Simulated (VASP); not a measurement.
# MgZrH4 (F-43m) in VASP: a series of runs

Runs on MgZrH4. Level: PBE. Tasks: single point.

Everything below comes from runs of VASP 6.6.1. Logs are shortened: lines on timing, memory, paths and dates and some standing lists are left out, and cuts for length are marked.

## Step 1: The cell of the first run

Symmetry: F-43m, No. 216, cubic system. Conventional cell: a = 6.067 Å, b = 6.067 Å, c = 6.067 Å, α = 90.00°, β = 90.00°, γ = 90.00°. Mg (site symmetry -43m) has 12 H at 2.53 Å and 4 Zr at 2.63 Å within 3.3 Å. Zr (site symmetry -43m) has 12 H at 2.50 Å and 4 Mg at 2.63 Å within 3.3 Å. Within 2.7 Å of H (site symmetry 3m) lie 6 H at 2.02 to 2.27 Å and 3 Zr at 2.50 Å and 3 Mg at 2.53 Å.

The cell was generated, and may not be a known phase.

## Step 2: Single point, PBE

Contents of INCAR:

```
ALGO = Normal
EDIFF = 1E-6
ENCUT = 600
GGA = PE
GGA_COMPAT = F
ISIF = 2
ISMEAR = 0
LASPH = T
LCHARG = T
LELF = T
LREAL = F
LVHAR = T
LWAVE = F
NBANDS = 18
NELM = 120
PREC = Accurate
SIGMA = 0.15
```

Contents of KPOINTS:

```
k-points
0
Gamma
  3 3 3
```

Contents of POSCAR:

```
MgZrH4
1.0
    0.0000000000      3.0337234679      3.0337234679
    3.0337234679      0.0000000000      3.0337234679
    3.0337234679      3.0337234679      0.0000000000
Mg Zr H
1 1 4
Direct
    0.0000000000      0.0000000000      0.0000000000
    0.2500000000      0.2500000000      0.2500000000
    0.6175789525      0.6175789525      0.1472631426
    0.6175789525      0.1472631426      0.6175789525
    0.1472631426      0.6175789525      0.6175789525
    0.6175789525      0.6175789525      0.6175789525
```

Potentials or basis: VASP PAW PBE potentials, release 64 (Mg, Zr_sv, H).

The run is started by

```
$ cat potpaw_PBE.64/Mg/POTCAR potpaw_PBE.64/Zr_sv/POTCAR potpaw_PBE.64/H/POTCAR > POTCAR
$ mpirun -np 1 vasp_std > vasp.out
```

OUTCAR:

```text
EDIFF = 1E-6
   ENCUT = 600
   GGA = PE
   ISIF = 2
   ISMEAR = 0
   LASPH = T
   LREAL = F
   NELM = 120
   PREC = Accurate

 ion  position               nearest neighbor table
   1  0.000  0.000  0.000-   2 2.63   2 2.63   2 2.63   2 2.63
   2  0.250  0.250  0.250-   1 2.63   1 2.63   1 2.63   1 2.63
   3  0.618  0.618  0.147-
   4  0.618  0.147  0.618-
   5  0.147  0.618  0.618-
   6  0.618  0.618  0.618-

  LATTYP: Found a face centered cubic cell.
 ALAT       =     6.0674469358

  Lattice vectors:

 A1 = (   0.0000000000,   3.0337234679,   3.0337234679)
 A2 = (   3.0337234679,   0.0000000000,   3.0337234679)
 A3 = (   3.0337234679,   3.0337234679,   0.0000000000)

Analysis of symmetry for initial positions (statically):
=====================================================================
 Subroutine PRICEL returns:
 Original cell was already a primitive cell.

 Routine SETGRP: Setting up the symmetry group for a
 face centered cubic supercell.

 Subroutine GETGRP returns: Found 24 space group operations
 (whereof 24 operations were pure point group operations)
 out of a pool of 48 trial point group operations.

The static configuration has the point symmetry T_d .

Analysis of symmetry for dynamics (positions and initial velocities):
=====================================================================
 Subroutine PRICEL returns:
 Original cell was already a primitive cell.

 Routine SETGRP: Setting up the symmetry group for a
 face centered cubic supercell.

 Subroutine GETGRP returns: Found 24 space group operations
 (whereof 24 operations were pure point group operations)
 out of a pool of 48 trial point group operations.

The dynamic configuration has the point symmetry T_d .

 Subroutine INISYM returns: Found 24 space group operations
 (whereof 24 operations are pure point group operations),
 and found     1 'primitive' translations

----------------------------------------------------------------------------------------

                                     Primitive cell

  volume of cell :      55.8416

  direct lattice vectors                    reciprocal lattice vectors
     0.000000000  3.033723468  3.033723468    -0.164813967  0.164813967  0.164813967
     3.033723468  0.000000000  3.033723468     0.164813967 -0.164813967  0.164813967
     3.033723468  3.033723468  0.000000000     0.164813967  0.164813967 -0.164813967

  length of vectors
     4.290332873  4.290332873  4.290332873     0.285466165  0.285466165  0.285466165

  position of ions in fractional coordinates (direct lattice)
     0.000000000  0.000000000  0.000000000
     0.250000000  0.250000000  0.250000000
     0.617578952  0.617578952  0.147263143
     0.617578952  0.147263143  0.617578952
     0.147263143  0.617578952  0.617578952
     0.617578952  0.617578952  0.617578952

  ion indices of the primitive-cell ions
   primitive index   ion index
                 1           1
                 2           2
                 3           3
                 4           4
                 5           5
                 6           6

----------------------------------------------------------------------------------------

 KPOINTS: k-points

Automatic generation of k-mesh.
 Grid dimensions read from file:
 generate k-points for:    3    3    3

 Generating k-lattice:

  Cartesian coordinates                     Fractional coordinates (reciprocal lattice)
    -0.054937989  0.054937989  0.054937989     0.333333333  0.000000000  0.000000000
     0.054937989 -0.054937989  0.054937989     0.000000000  0.333333333  0.000000000
     0.054937989  0.054937989 -0.054937989     0.000000000  0.000000000  0.333333333

  Length of vectors
     0.095155388  0.095155388  0.095155388

  Shift w.r.t. Gamma in fractional coordinates (k-lattice)
     0.000000000  0.000000000  0.000000000

 Subroutine IBZKPT returns following result:
 ===========================================

 Found      4 irreducible k-points:

 Following reciprocal coordinates:
            Coordinates               Weight
  0.000000  0.000000  0.000000      1.000000
  0.333333  0.000000  0.000000      8.000000
  0.333333  0.333333  0.000000      6.000000
 -0.333333  0.333333  0.000000     12.000000
   k-points           NKPTS =      4   k-points in BZ     NKDIM =      4   number of bands    NBANDS=     18
   number of dos      NEDOS =    301   number of ions     NIONS =      6
   total plane-waves  NPLWV =  46656
   dimension x,y,z NGX =    36 NGY =   36 NGZ =   36
   dimension x,y,z NGXF=    72 NGYF=   72 NGZF=   72
   ions per type =               1   1   4
   NGX,Y,Z   is equivalent  to a cutoff of  13.95, 13.95, 13.95 a.u.
   NGXF,Y,Z  is equivalent  to a cutoff of  27.90, 27.90, 27.90 a.u.
 SYSTEM =  unknown system
   PREC   = accura    normal or accurate (medium, high low for compatibility)
   ISTART =      0    job   : 0-new  1-cont  2-samecut
   ICHARG =      2    charge: 1-file 2-atom 10-const
   ISPIN  =      1    spin polarized calculation?
   LNONCOLLINEAR =      F non collinear calculations
   LSORBIT =      F    spin-orbit coupling
   LASPH  =      T    aspherical Exc in radial PAW
   ENCUT  =  600.0 eV  44.10 Ry    6.64 a.u.   8.57  8.57  8.57*2*pi/ulx,y,z
   NELM   =    120;   NELMIN=  2; NELMDL= -5     # of ELM steps
   EDIFF  = 0.1E-05   stopping-criterion for ELM
   LREAL  =      F    real-space projection
   EDIFFG = 0.1E-04   stopping-criterion for IOM
   NSW    =      0    number of steps for IOM
   IBRION =     -1    ionic relax: 0-MD 1-quasi-New 2-CG
   NFREE  =      0    steps in history (QN), initial steepest desc. (CG)
   ISIF   =      2    stress and relaxation
   ISYM   =      2    0-nonsym 1-usesym 2-fastsym
   POTIM  = 0.5000    time-step for ionic-motion
   TEBEG  =    0.0;   TEEND  =   0.0 temperature during run
   PSTRESS=    0.0 pullay stress
   NELECT =      18.0000    total number of electrons
   NUPDOWN=      -1.0000    fix difference up-down
   EMIN   =  10.00;   EMAX   =-10.00  energy-range for DOS
   EFERMI =   0.00;   METHOD = LEGACY
   ISMEAR =     0;   SIGMA  =   0.15  broadening in eV -4-tet -1-fermi 0-gaus
   EFERMI_NEDOS =   21; number of points for ismear=-14 and -15
   IALGO  =     38    algorithm
   IMIX   =      4    mixing-type and parameters
     AMIX     =   0.40;   BMIX     =  1.00
     AMIX_MAG =   1.60;   BMIX_MAG =  1.00
  volume/ion in A,a.u.               =       9.31        62.81
  Fermi-wavevector in a.u.,A,eV,Ry     =   1.122483  2.121185 17.142899  1.259968
  Thomas-Fermi vector in A             =   2.259143
   LORBIT       =      0    0 simple, 1 ext, 2 COOP (PROOUT), +10 PAW based schemes
   GGA     = PE    functional components
   LHFCALC =     F    Hartree Fock is set to
   AEXX    =    0.0000 exact exchange contribution
   IVDW    =     0    specifies the selected vdW correction
   LEPSILON=     F    determine dielectric tensor
   LRPA    =     F    only Hartree local field effects (RPA)
 non-spin polarized calculation
 Gauss-broadening in eV      SIGMA  =   0.15
  energy-cutoff  :      600.00
  volume of cell :       55.84
 maximum number of plane-waves:      1866
 NGX is ok and might be reduce to    36
   NGX = 17   NGY = 17   NGZ = 17

 number of electron      18.0000001 magnetization

 Free energy of the ion-electron system (eV)
  ---------------------------------------------------
  ext. energy  EPLUGINS =         0.00000000
  ---------------------------------------------------
  free energy    TOTEN  =       -19.72183049 eV

  energy without entropy =      -19.66214706  energy(sigma->0) =      -19.69198877

 E-fermi :   5.4897     XC(G=0): -10.2300

 val. band max:        5.4843847072   @ k =   0.3333   0.0000   0.0000
 cond. band min:       5.5787576105   @ k =   0.0000   0.0000   0.0000
 fundamental gap:      0.0943729033
 Fermi energy:         5.4896970522

 k-point     1 :       0.0000    0.0000    0.0000
  band No.  band energies     occupation
      1     -44.1812      2.00000
      2     -22.2394      2.00000
      3     -22.2394      2.00000
      4     -22.2394      2.00000
      5      -3.9980      2.00000
      6       3.0355      2.00000
      7       3.0355      2.00000
      8       3.0355      2.00000
      9       5.5788      0.40109
     10       5.5788      0.40109
     11       6.7895      0.00000
     12       6.7895      0.00000
     13       6.7895      0.00000
     14       8.3144      0.00000
     15      12.8485      0.00000
     16      13.0635      0.00000
     17      13.0635      0.00000
     18      13.0635      0.00000

 k-point     2 :       0.3333    0.0000    0.0000
  band No.  band energies     occupation
      1     -44.1788      2.00000
      2     -22.2862      2.00000
      3     -22.2453      2.00000
      4     -22.2453      2.00000
      5      -2.6804      2.00000
      6       0.8012      2.00000
      7       2.7786      2.00000
      8       2.7786      2.00000
      9       5.4844      1.03995
     10       5.4844      1.03995
     11       6.0590      0.00000
     12       8.1584      0.00000
     13       8.4552      0.00000
     14       8.4552      0.00000
     15      11.2922      0.00000
     16      11.2922      0.00000
     17      12.4480      0.00000
     18      15.4313      0.00000

 k-point     3 :       0.3333    0.3333    0.0000
  band No.  band energies     occupation
      1     -44.1780      2.00000
      2     -22.2845      2.00000
      3     -22.2556      2.00000
      4     -22.2556      2.00000
      5      -2.2885      2.00000
      6       0.7076      2.00000
      7       2.9839      2.00000
      8       3.2479      2.00000
      9       3.2479      2.00000
     10       6.2958      0.00000
     11       6.9381      0.00000
     12       6.9381      0.00000
     13       7.8517      0.00000
     14       9.2659      0.00000
     15      11.7195      0.00000
     16      11.8937      0.00000
     17      11.8937      0.00000
     18      15.2443      0.00000

 k-point     4 :      -0.3333    0.3333    0.0000
  band No.  band energies     occupation
      1     -44.1771      2.00000
      2     -22.2811      2.00000
      3     -22.2805      2.00000
      4     -22.2534      2.00000
      5      -1.1681      2.00000
      6      -0.0314      2.00000
      7       1.4597      2.00000
      8       2.9733      2.00000
      9       4.5740      2.00000
     10       5.7008      0.04656
     11       6.8703      0.00000
     12       7.4226      0.00000
     13       8.0405      0.00000
     14       9.6187      0.00000
     15      10.1374      0.00000
     16      11.9754      0.00000
     17      13.6627      0.00000
     18      15.2511      0.00000

------------------------ aborting loop because EDIFF is reached ----------------------------------------

  FORCE on cell =-STRESS in cart. coord.  units (eV):
  Direction    XX          YY          ZZ          XY          YZ          ZX
  --------------------------------------------------------------------------------------
  -------------------------------------------------------------------------------------
  Total       -0.1907514     -0.1907514     -0.1907514     -0.0000000      0.0000000     -0.0000000
  in kB       -5.4729365     -5.4729365     -5.4729365     -0.0000000      0.0000000     -0.0000000
  external PRESSURE =      -5.4729365 kB  Pullay stress =       0.0000000 kB

 VOLUME and BASIS-vectors are now :
 -----------------------------------------------------------------------------
  energy-cutoff  :      600.00
  volume of cell :       55.84
      direct lattice vectors                 reciprocal lattice vectors
     0.000000000  3.033723468  3.033723468    -0.164813967  0.164813967  0.164813967
     3.033723468  0.000000000  3.033723468     0.164813967 -0.164813967  0.164813967
     3.033723468  3.033723468  0.000000000     0.164813967  0.164813967 -0.164813967

 POSITION                                       TOTAL-FORCE (eV/Angst)
 -----------------------------------------------------------------------------------
      0.00000      0.00000      0.00000         0.000000      0.000000      0.000000
      1.51686      1.51686      1.51686         0.000000      0.000000      0.000000
      2.32032      2.32032      3.74713         0.006036      0.006036     -0.006036
      2.32032      3.74713      2.32032         0.006036     -0.006036      0.006036
      3.74713      2.32032      2.32032        -0.006036      0.006036      0.006036
      3.74713      3.74713      3.74713        -0.006036     -0.006036     -0.006036
 -----------------------------------------------------------------------------------
    total drift:                               -0.000000     -0.000000     -0.000000

  FREE ENERGIE OF THE ION-ELECTRON SYSTEM (eV)
  ---------------------------------------------------
  free  energy   TOTEN  =       -19.7218304862 eV

  energy  without entropy=      -19.6621470582  energy(sigma->0) =      -19.69198877
```

Run time: 10 s. Hardware: 1 thread of AMD EPYC 7R13 (Zen 3), shared host; peak memory 0.17 GiB.

Results:

```yaml
Free_energy: -19.7218 eV
Pressure: -0.5 GPa
Largest_force: 0.010 eV/Å
Band_gap_on_the_k_mesh: zero (bands 9 and 10 overlap by 0.09 eV)
```

Forces on the atoms (eV/Å):
```
Mg   0.000  0.000  0.000
Zr   0.000  0.000  0.000
H    0.006  0.006 -0.006
H    0.006 -0.006  0.006
H   -0.006  0.006  0.006
H   -0.006 -0.006 -0.006
```

Caveat: the k points lie up to 0.60 Å⁻¹ apart.

## Step 3: Single point, PBE

This run uses another cell than the first one, of 9.28 Å³/atom.

Contents of INCAR:

```
ALGO = Normal
EDIFF = 1E-6
ENCUT = 600
GGA = PE
GGA_COMPAT = False
ISIF = 2
ISMEAR = 0
LASPH = True
LCHARG = True
LELF = True
LREAL = False
LVHAR = True
LWAVE = False
NBANDS = 18
NELM = 120
PREC = Accurate
SIGMA = 0.15
```

KPOINTS is that of step 2.

Contents of POSCAR:

```
MgZrH4
1.0
    0.0000000000      3.0313188925      3.0313188925
    3.0313188925      0.0000000000      3.0313188925
    3.0313188925      3.0313188925      0.0000000000
Mg Zr H
1 1 4
Direct
    0.5000000000      0.5000000000      0.5000000000
    0.7500000000      0.7500000000      0.7500000000
    0.1175480630      0.1175480630      0.6473558111
    0.6473558111      0.1175480630      0.1175480630
    0.1175480630      0.1175480630      0.1175480630
    0.1175480630      0.6473558111      0.1175480630
```

Potentials or basis: VASP PAW PBE potentials, release 64 (Mg, Zr_sv, H).

The run is started by

```
$ cat potpaw_PBE.64/Mg/POTCAR potpaw_PBE.64/Zr_sv/POTCAR potpaw_PBE.64/H/POTCAR > POTCAR
$ mpirun -np 1 vasp_std > vasp.out
```

OUTCAR:

```text
EDIFF = 1E-6
   ENCUT = 600
   GGA = PE
   ISIF = 2
   ISMEAR = 0
   LASPH = True
   LREAL = False
   NELM = 120
   PREC = Accurate

 ion  position               nearest neighbor table
   1  0.500  0.500  0.500-   2 2.63   2 2.63   2 2.63   2 2.63
   2  0.750  0.750  0.750-   1 2.63   1 2.63   1 2.63   1 2.63
   3  0.118  0.118  0.647-
   4  0.647  0.118  0.118-
   5  0.118  0.118  0.118-
   6  0.118  0.647  0.118-

  LATTYP: Found a face centered cubic cell.
 ALAT       =     6.0626377850

  Lattice vectors:

 A1 = (   0.0000000000,   3.0313188925,   3.0313188925)
 A2 = (   3.0313188925,   0.0000000000,   3.0313188925)
 A3 = (   3.0313188925,   3.0313188925,   0.0000000000)

Analysis of symmetry for initial positions (statically):
=====================================================================
 Subroutine PRICEL returns:
 Original cell was already a primitive cell.
[... 157 lines left out ...]

 E-fermi :   5.5101     XC(G=0): -10.2394

 val. band max:        5.5047420280   @ k =   0.3333   0.0000   0.0000
 cond. band min:       5.5980042594   @ k =   0.0000   0.0000   0.0000
 fundamental gap:      0.0932622314
 Fermi energy:         5.5100505416

 k-point     1 :       0.0000    0.0000    0.0000
  band No.  band energies     occupation
      1     -44.1564      2.00000
      2     -22.2154      2.00000
      3     -22.2154      2.00000
      4     -22.2154      2.00000
      5      -3.9929      2.00000
      6       3.0505      2.00000
[... 61 lines left out ...]
      5      -1.1600      2.00000
      6      -0.0210      2.00000
[... 10 lines left out ...]
     17      13.6964      0.00000
     18      15.2863      0.00000

------------------------ aborting loop because EDIFF is reached ----------------------------------------

  FORCE on cell =-STRESS in cart. coord.  units (eV):
  Direction    XX          YY          ZZ          XY          YZ          ZX
  --------------------------------------------------------------------------------------
  -------------------------------------------------------------------------------------
  Total       -0.1279136     -0.1279136     -0.1279136     -0.0000000     -0.0000000      0.0000000
  in kB       -3.6787674     -3.6787674     -3.6787674     -0.0000000     -0.0000000      0.0000000
  external PRESSURE =      -3.6787674 kB  Pullay stress =       0.0000000 kB

 VOLUME and BASIS-vectors are now :
 -----------------------------------------------------------------------------
  energy-cutoff  :      600.00
  volume of cell :       55.71
      direct lattice vectors                 reciprocal lattice vectors
     0.000000000  3.031318892  3.031318892    -0.164944705  0.164944705  0.164944705
     3.031318892  0.000000000  3.031318892     0.164944705 -0.164944705  0.164944705
     3.031318892  3.031318892  0.000000000     0.164944705  0.164944705 -0.164944705

 POSITION                                       TOTAL-FORCE (eV/Angst)
 -----------------------------------------------------------------------------------
      3.03132      3.03132      3.03132         0.000000     -0.000000      0.000000
      4.54698      4.54698      4.54698        -0.000000      0.000000      0.000000
      2.31867      2.31867      0.71265         0.004928      0.004928     -0.004928
      0.71265      2.31867      2.31867        -0.004928      0.004928      0.004928
      0.71265      0.71265      0.71265        -0.004928     -0.004928     -0.004928
      2.31867      0.71265      2.31867         0.004928     -0.004928      0.004928
 -----------------------------------------------------------------------------------
    total drift:                               -0.000000     -0.000000     -0.000000

  FREE ENERGIE OF THE ION-ELECTRON SYSTEM (eV)
  ---------------------------------------------------
  free  energy   TOTEN  =       -19.7221932849 eV

  energy  without entropy=      -19.6625597393  energy(sigma->0) =      -19.69237651
```

Run time: 10 s. Hardware: 1 thread of AMD EPYC 7R13 (Zen 3), shared host; peak memory 0.17 GiB.

What came out:

| Item | Value |
| --- | --- |
| Free energy | -19.7222 eV |
| Pressure | -0.4 GPa |
| Largest force | 0.009 eV/Å |
| Band gap on the k mesh | zero (bands 9 and 10 overlap by 0.09 eV) |

Forces on the atoms (eV/Å):
```
Mg   0.000  0.000  0.000
Zr   0.000  0.000  0.000
H    0.005  0.005 -0.005
H   -0.005  0.005  0.005
H   -0.005 -0.005 -0.005
H    0.005 -0.005  0.005
```

Caveat: the k points lie up to 0.60 Å⁻¹ apart.

The gap in the log of VASP goes by the Fermi energy; the results here count the filled bands.